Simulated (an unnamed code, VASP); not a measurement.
YTlO2 in VASP and in the unnamed code

```xyz
4
Lattice="1.7562 1.0140 6.0130 -1.7562 1.0140 6.0130 0.0000 -2.0279 6.0130" Properties=species:S:1:pos:R:3 pbc="T T T"
Y     0.0000    0.0000    9.0195
Tl    0.0000    0.0000    0.0000
O     0.0000    0.0000   13.9926
O     0.0000    0.0000    4.0465
```

Change from the starting cell: strain -0.0750 x Voigt [0, 0, 1, 0, 0, 0], atoms carried along.

Alike in both runs: task single point; functional LDA; k mesh 9 × 9 × 9; occupations gaussian, width 0.05 eV; no spin polarisation.

|  | VASP | unnamed code |
| --- | --- | --- |
| version | VASP 6.6.1 | unnamed code |
| potentials or method | VASP PAW LDA potentials, release 64 (Y_sv, Tl_d, O) | scalar-relativistic, plane waves, PAW |
| plane-wave cutoff (eV) | 520 | 420 |
| valence electrons in the cell | 36 | 36 |

The unnamed code gave:

```
gap on the k mesh at the Fermi level (eV)                     : 1.80
least direct gap on the mesh (eV)                             : 2.04
pressure (GPa)                                                : -1.7
traceless stress, the component that is largest in VASP (GPa) : 5.02
rms of the force components (eV/Å)                            : 0.018
```

**Question.** Estimate VASP's values.

**Answer.** gap on the k mesh at the Fermi level (eV): 1.79; least direct gap on the mesh (eV): 2.02; pressure (GPa): -1.5; traceless stress, the component that is largest in VASP (GPa): 4.99; rms of the force components (eV/Å): 0.022.

LDA's correlation is that of Perdew and Zunger in VASP and of Perdew and Wang (1992) in the unnamed code. Atom by atom the forces differ by 0.004 eV/Å (rms over components).

Spin-orbit coupling is off throughout.
